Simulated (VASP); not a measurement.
A run of VASP 6.6.1 is set up as follows.

File POSCAR:

```
BaTiO3
1.0
    4.0713423300      0.0000000000      0.0000000000
    0.0000000000      4.0713423300      0.0000000000
    0.0000000000      0.0000000000      5.0356130000
Ba Ti O
1 1 3
Direct
    0.0000000000      0.0000000000      0.0000000000
    0.5000000000      0.5000000000      0.5000000000
    0.0000000000      0.5000000000      0.5000000000
    0.5000000000      0.0000000000      0.5000000000
    0.0000000000      0.0000000000      0.5000000000
```

Contents of INCAR.step1:

```
PREC     = Accurate       # precision mode
ENCUT    = 660            # plane-wave cutoff, eV
ISMEAR   = -1             # smearing method
SIGMA    = 0.05           # smearing width, eV
LREAL    = F              # projectors in reciprocal space
LASPH    = T              # aspherical terms in the spheres
NELM     = 120            # most SCF steps
NBANDS   = 28             # bands
GGA      = PE             # functional
ALGO     = Normal         # electronic algorithm
EDIFF    = 1E-5           # SCF threshold, eV
LWAVE    = T              # write WAVECAR
LCHARG   = F              # write CHGCAR
GGA_COMPAT= F
```

The input INCAR.step2:

```
PREC     = Accurate       # precision mode
ENCUT    = 660            # plane-wave cutoff, eV
EDIFF    = 1E-6           # SCF threshold, eV
ISMEAR   = -1             # smearing method
SIGMA    = 0.05           # smearing width, eV
LREAL    = F              # projectors in reciprocal space
LASPH    = T              # aspherical terms in the spheres
NELM     = 120            # most SCF steps
ALGO     = Normal         # electronic algorithm
ISIF     = 2              # what is computed and relaxed
LWAVE    = F              # write WAVECAR
LCHARG   = F              # write CHGCAR
METAGGA  = R2SCAN         # meta-GGA
LMIXTAU  = T            
NBANDS   = 28             # bands
ISTART   = 1            
GGA_COMPAT= F
```

The input KPOINTS:

```
regular mesh
0
Gamma
  6 6 4
```

Potentials or basis: VASP PAW PBE potentials, release 64 (Ba_sv, Ti_sv, O).

The run is started by

```sh
$ cat potpaw_PBE.64/Ba_sv/POTCAR potpaw_PBE.64/Ti_sv/POTCAR potpaw_PBE.64/O/POTCAR > POTCAR
$ cp INCAR.step1 INCAR
$ mpirun -np 1 vasp_std > vasp.out
$ cp INCAR.step2 INCAR
$ mpirun -np 1 vasp_std > vasp.out
```

(1) Predict the band gap on the k mesh.

(2) What does it give for the pressure?

## Answers

(1) zero (bands 20 and 21 overlap by 2.28 eV).

(2) 0.2 GPa.

Caveat: the PAW data sets were made with another functional, which shifts forces and pressure a little; spin-orbit coupling is left out, which moves the levels of the heavy elements.

The r2SCAN single point behind this (5 atoms in its input) took 6.9 min of wall time on one MPI rank of Intel Xeon Platinum 8375C (Ice Lake). The host was shared with other jobs, which can slow a run.
